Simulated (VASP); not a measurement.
# CsCl (Fm-3m) in VASP: notebook

The runs below take CsCl through single point, with PBEsol.

Program: VASP 6.6.1. These are calculated values, not measurements. Logs are shortened: lines on timing, memory, paths and dates and some standing lists are left out, and cuts for length are marked.

### 1 The cell of the first run

It takes space group Fm-3m (No. 225, cubic). Conventional cell: a = 6.458 Å, b = 6.458 Å, c = 6.458 Å, α = 90.00°, β = 90.00°, γ = 90.00°. Cs (site symmetry m-3m) has 6 Cl at 3.23 Å within 4.2 Å. Cl (site symmetry m-3m) has 6 Cs at 3.23 Å within 4.2 Å.

### 2 Single point, PBEsol (strain -0.080 along x and y, -0.080 along z)

File INCAR:

```
PREC = Accurate
ENCUT = 500
EDIFF = 1E-6
ISMEAR = 0
SIGMA = 0.05
LREAL = False
LASPH = True
NELM = 120
ALGO = Normal
ISIF = 2
LWAVE = False
LCHARG = False
GGA = PS
NBANDS = 15
GGA_COMPAT = False
```

File KPOINTS:

```
Automatic mesh
0
Gamma
  6 6 6
```

File POSCAR:

```
CsCl
1.0
    0.0000000000      3.2292000000      3.2292000000
    3.2292000000      0.0000000000      3.2292000000
    3.2292000000      3.2292000000      0.0000000000
Cs Cl
1 1
Direct
    0.0000000000      0.0000000000      0.0000000000
    0.5000000000      0.5000000000      0.5000000000
```

Potentials or basis: VASP PAW PBE potentials, release 64 (Cs_sv, Cl).

Run with:

```
$ cat potpaw_PBE.64/Cs_sv/POTCAR potpaw_PBE.64/Cl/POTCAR > POTCAR
$ mpirun -np 1 vasp_std > vasp.out
```

OUTCAR:

```text
PREC = Accurate
   ENCUT = 500
   EDIFF = 1E-6
   ISMEAR = 0
   LREAL = False
   LASPH = True
   NELM = 120
   ISIF = 2
   GGA = PS

 ion  position               nearest neighbor table
   1  0.000  0.000  0.000-
   2  0.500  0.500  0.500-

  LATTYP: Found a face centered cubic cell.
 ALAT       =     6.4584000000

  Lattice vectors:

 A1 = (   0.0000000000,   3.2292000000,   3.2292000000)
 A2 = (   3.2292000000,   0.0000000000,   3.2292000000)
 A3 = (   3.2292000000,   3.2292000000,   0.0000000000)

Analysis of symmetry for initial positions (statically):
=====================================================================
 Subroutine PRICEL returns:
 Original cell was already a primitive cell.

 Routine SETGRP: Setting up the symmetry group for a
 face centered cubic supercell.

 Subroutine GETGRP returns: Found 48 space group operations
 (whereof 48 operations were pure point group operations)
 out of a pool of 48 trial point group operations.

The static configuration has the point symmetry O_h .

Analysis of symmetry for dynamics (positions and initial velocities):
=====================================================================
 Subroutine PRICEL returns:
 Original cell was already a primitive cell.

 Routine SETGRP: Setting up the symmetry group for a
 face centered cubic supercell.

 Subroutine GETGRP returns: Found 48 space group operations
 (whereof 48 operations were pure point group operations)
 out of a pool of 48 trial point group operations.

The dynamic configuration has the point symmetry O_h .

 Subroutine INISYM returns: Found 48 space group operations
 (whereof 48 operations are pure point group operations),
 and found     1 'primitive' translations

----------------------------------------------------------------------------------------

                                     Primitive cell

  volume of cell :      67.3465

  direct lattice vectors                    reciprocal lattice vectors
     0.000000000  3.229200000  3.229200000    -0.154837111  0.154837111  0.154837111
     3.229200000  0.000000000  3.229200000     0.154837111 -0.154837111  0.154837111
     3.229200000  3.229200000  0.000000000     0.154837111  0.154837111 -0.154837111

  length of vectors
     4.566778436  4.566778436  4.566778436     0.268185744  0.268185744  0.268185744

  position of ions in fractional coordinates (direct lattice)
     0.000000000  0.000000000  0.000000000
     0.500000000  0.500000000  0.500000000

  ion indices of the primitive-cell ions
   primitive index   ion index
                 1           1
                 2           2

----------------------------------------------------------------------------------------

 KPOINTS: Automatic mesh

Automatic generation of k-mesh.
 Grid dimensions read from file:
 generate k-points for:    6    6    6

 Generating k-lattice:

  Cartesian coordinates                     Fractional coordinates (reciprocal lattice)
    -0.025806185  0.025806185  0.025806185     0.166666667  0.000000000  0.000000000
     0.025806185 -0.025806185  0.025806185     0.000000000  0.166666667  0.000000000
     0.025806185  0.025806185 -0.025806185     0.000000000  0.000000000  0.166666667

  Length of vectors
     0.044697624  0.044697624  0.044697624

  Shift w.r.t. Gamma in fractional coordinates (k-lattice)
     0.000000000  0.000000000  0.000000000

 Subroutine IBZKPT returns following result:
 ===========================================

 Found     16 irreducible k-points:

 Following reciprocal coordinates:
            Coordinates               Weight
  0.000000  0.000000  0.000000      1.000000
  0.166667  0.000000  0.000000      8.000000
  0.333333  0.000000  0.000000      8.000000
  0.500000  0.000000  0.000000      4.000000
  0.166667  0.166667  0.000000      6.000000
  0.333333  0.166667  0.000000     24.000000
[... 8 lines left out ...]
 -0.333333  0.333333  0.166667     24.000000
 -0.333333  0.500000  0.166667     12.000000
   k-points           NKPTS =     16   k-points in BZ     NKDIM =     16   number of bands    NBANDS=     15
   number of dos      NEDOS =    301   number of ions     NIONS =      2
   total plane-waves  NPLWV =  46656
   dimension x,y,z NGX =    36 NGY =   36 NGZ =   36
   dimension x,y,z NGXF=    72 NGYF=   72 NGZF=   72
   ions per type =               1   1
   NGX,Y,Z   is equivalent  to a cutoff of  13.11, 13.11, 13.11 a.u.
   NGXF,Y,Z  is equivalent  to a cutoff of  26.21, 26.21, 26.21 a.u.
 SYSTEM =  unknown system
   PREC   = accura    normal or accurate (medium, high low for compatibility)
   ISTART =      0    job   : 0-new  1-cont  2-samecut
   ICHARG =      2    charge: 1-file 2-atom 10-const
   ISPIN  =      1    spin polarized calculation?
   LNONCOLLINEAR =      F non collinear calculations
   LSORBIT =      F    spin-orbit coupling
   LASPH  =      T    aspherical Exc in radial PAW
   ENCUT  =  500.0 eV  36.75 Ry    6.06 a.u.   8.33  8.33  8.33*2*pi/ulx,y,z
   NELM   =    120;   NELMIN=  2; NELMDL= -5     # of ELM steps
   EDIFF  = 0.1E-05   stopping-criterion for ELM
   LREAL  =      F    real-space projection
   EDIFFG = 0.1E-04   stopping-criterion for IOM
   NSW    =      0    number of steps for IOM
   IBRION =     -1    ionic relax: 0-MD 1-quasi-New 2-CG
   NFREE  =      0    steps in history (QN), initial steepest desc. (CG)
   ISIF   =      2    stress and relaxation
   ISYM   =      2    0-nonsym 1-usesym 2-fastsym
   POTIM  = 0.5000    time-step for ionic-motion
   TEBEG  =    0.0;   TEEND  =   0.0 temperature during run
   PSTRESS=    0.0 pullay stress
   NELECT =      16.0000    total number of electrons
   NUPDOWN=      -1.0000    fix difference up-down
   EMIN   =  10.00;   EMAX   =-10.00  energy-range for DOS
   EFERMI =   0.00;   METHOD = LEGACY
   ISMEAR =     0;   SIGMA  =   0.05  broadening in eV -4-tet -1-fermi 0-gaus
   EFERMI_NEDOS =   21; number of points for ismear=-14 and -15
   IALGO  =     38    algorithm
   IMIX   =      4    mixing-type and parameters
     AMIX     =   0.40;   BMIX     =  1.00
     AMIX_MAG =   1.60;   BMIX_MAG =  1.00
  volume/ion in A,a.u.               =      33.67       227.24
  Fermi-wavevector in a.u.,A,eV,Ry     =   1.013934  1.916058 13.987647  1.028063
  Thomas-Fermi vector in A             =   2.147132
   LORBIT       =      0    0 simple, 1 ext, 2 COOP (PROOUT), +10 PAW based schemes
   GGA     = PS    functional components
   LHFCALC =     F    Hartree Fock is set to
   AEXX    =    0.0000 exact exchange contribution
   IVDW    =     0    specifies the selected vdW correction
   LEPSILON=     F    determine dielectric tensor
   LRPA    =     F    only Hartree local field effects (RPA)
 non-spin polarized calculation
 Gauss-broadening in eV      SIGMA  =   0.05
  energy-cutoff  :      500.00
  volume of cell :       67.35
 maximum number of plane-waves:      1724
 NGX is ok and might be reduce to    36
   NGX = 17   NGY = 17   NGZ = 17

 number of electron      16.0000000 magnetization

 Free energy of the ion-electron system (eV)
  ---------------------------------------------------
  ext. energy  EPLUGINS =         0.00000000
  ---------------------------------------------------
  free energy    TOTEN  =        -6.68072191 eV

  energy without entropy =       -6.68072191  energy(sigma->0) =       -6.68072191

 E-fermi :   0.0483     XC(G=0):  -8.4807

 val. band max:       -0.1854252083   @ k =   0.5000   0.5000   0.0000
 cond. band min:       4.5378027653   @ k =   0.5000   0.5000   0.0000
 fundamental gap:      4.7232279736
 Fermi energy:         0.0482552286

 k-point     1 :       0.0000    0.0000    0.0000
  band No.  band energies     occupation
      1     -19.0555      2.00000
      2     -12.5615      2.00000
      3      -5.6901      2.00000
      4      -5.6901      2.00000
      5      -5.6901      2.00000
      6      -0.5455      2.00000
      7      -0.5455      2.00000
      8      -0.5455      2.00000
      9       5.0206      0.00000
     10       6.4552      0.00000
     11       6.4552      0.00000
     12       6.4552      0.00000
     13       7.5883      0.00000
     14       7.5883      0.00000
     15      10.5704      0.00000

 k-point     2 :       0.1667    0.0000    0.0000
  band No.  band energies     occupation
      1     -19.0258      2.00000
      2     -12.6189      2.00000
      3      -5.7188      2.00000
      4      -5.6888      2.00000
      5      -5.6888      2.00000
      6      -0.8501      2.00000
      7      -0.7349      2.00000
      8      -0.7349      2.00000
      9       5.7696      0.00000
     10       6.3646      0.00000
     11       6.8534      0.00000
     12       6.8534      0.00000
     13       8.1864      0.00000
     14       8.1864      0.00000
     15      11.7439      0.00000

 k-point     3 :       0.3333    0.0000    0.0000
  band No.  band energies     occupation
      1     -18.9648      2.00000
      2     -12.7352      2.00000
      3      -5.7760      2.00000
      4      -5.6842      2.00000
      5      -5.6842      2.00000
      6      -1.3439      2.00000
      7      -1.0780      2.00000
      8      -1.0780      2.00000
      9       6.5546      0.00000
     10       7.3472      0.00000
     11       7.9489      0.00000
     12       7.9489      0.00000
     13       9.6622      0.00000
     14       9.6622      0.00000
     15      12.7795      0.00000
[... 199 lines left out ...]
 k-point    15 :      -0.3333    0.3333    0.1667
  band No.  band energies     occupation
      1     -18.9121      2.00000
      2     -12.7240      2.00000
      3      -6.2429      2.00000
      4      -6.2304      2.00000
      5      -5.6865      2.00000
      6      -1.2704      2.00000
      7      -0.5689      2.00000
      8      -0.5337      2.00000
      9       6.5857      0.00000
     10       6.6873      0.00000
     11       8.7076      0.00000
     12       9.6405      0.00000
     13      10.3537      0.00000
     14      11.0323      0.00000
     15      11.6316      0.00000

 k-point    16 :      -0.3333    0.5000    0.1667
  band No.  band energies     occupation
      1     -18.9060      2.00000
      2     -12.6859      2.00000
      3      -6.5206      2.00000
      4      -6.2369      2.00000
      5      -5.7871      2.00000
      6      -1.0210      2.00000
      7      -0.3488      2.00000
      8      -0.2550      2.00000
      9       5.4314      0.00000
     10       7.6644      0.00000
     11       8.2605      0.00000
     12       9.7588      0.00000
     13      10.3325      0.00000
     14      10.9100      0.00000
     15      12.1491      0.00000

------------------------ aborting loop because EDIFF is reached ----------------------------------------

  FORCE on cell =-STRESS in cart. coord.  units (eV):
  Direction    XX          YY          ZZ          XY          YZ          ZX
  --------------------------------------------------------------------------------------
  -------------------------------------------------------------------------------------
  Total        2.1008858      2.1008858      2.1008858      0.0000000     -0.0000000      0.0000000
  in kB       49.9802245     49.9802245     49.9802245      0.0000000     -0.0000000      0.0000000
  external PRESSURE =      49.9802245 kB  Pullay stress =       0.0000000 kB

 VOLUME and BASIS-vectors are now :
 -----------------------------------------------------------------------------
  energy-cutoff  :      500.00
  volume of cell :       67.35
      direct lattice vectors                 reciprocal lattice vectors
     0.000000000  3.229200000  3.229200000    -0.154837111  0.154837111  0.154837111
     3.229200000  0.000000000  3.229200000     0.154837111 -0.154837111  0.154837111
     3.229200000  3.229200000  0.000000000     0.154837111  0.154837111 -0.154837111

 POSITION                                       TOTAL-FORCE (eV/Angst)
 -----------------------------------------------------------------------------------
      0.00000      0.00000      0.00000         0.000000      0.000000      0.000000
      3.22920      3.22920      3.22920        -0.000000     -0.000000     -0.000000
 -----------------------------------------------------------------------------------
    total drift:                                0.000000      0.000000      0.000000

  FREE ENERGIE OF THE ION-ELECTRON SYSTEM (eV)
  ---------------------------------------------------
  free  energy   TOTEN  =        -6.6807219138 eV

  energy  without entropy=       -6.6807219138  energy(sigma->0) =       -6.68072191
```

Run time: 30 s. Hardware: 1 thread of Intel Xeon 8259CL, shared host; peak memory 0.2 GiB.

Results:

```
Free energy            : -6.6807 eV
Pressure               : 5.0 GPa
Band gap on the k mesh : 4.72 eV, direct
```

Levels at points of the mesh, in eV from the valence-band top:
| k point | band 5 | band 6 | band 7 | band 8 | band 9 | band 10 | band 11 | band 12 |
| --- | --- | --- | --- | --- | --- | --- | --- | --- |
| (0.00, 0.00, 0.00) | -5.50 | -0.36 | -0.36 | -0.36 | 5.21 | 6.64 | 6.64 | 6.64 |
| (0.50, 0.00, 0.00) | -5.50 | -1.37 | -1.05 | -1.05 | 7.14 | 8.18 | 9.12 | 9.12 |
| (0.50, 0.50, 0.00) | -5.90 | -0.18 | -0.18 | 0.00 | 4.72 | 7.91 | 9.08 | 9.97 |

Caveat: the cell differs from its parent crystal (strain -0.080 along x and y, -0.080 along z); the PAW data sets were made with another functional, which shifts forces and pressure a little; spin-orbit coupling is left out, which moves the levels of the heavy elements. A k mesh can miss the band edges.

(Continued in part 2 of 2.)
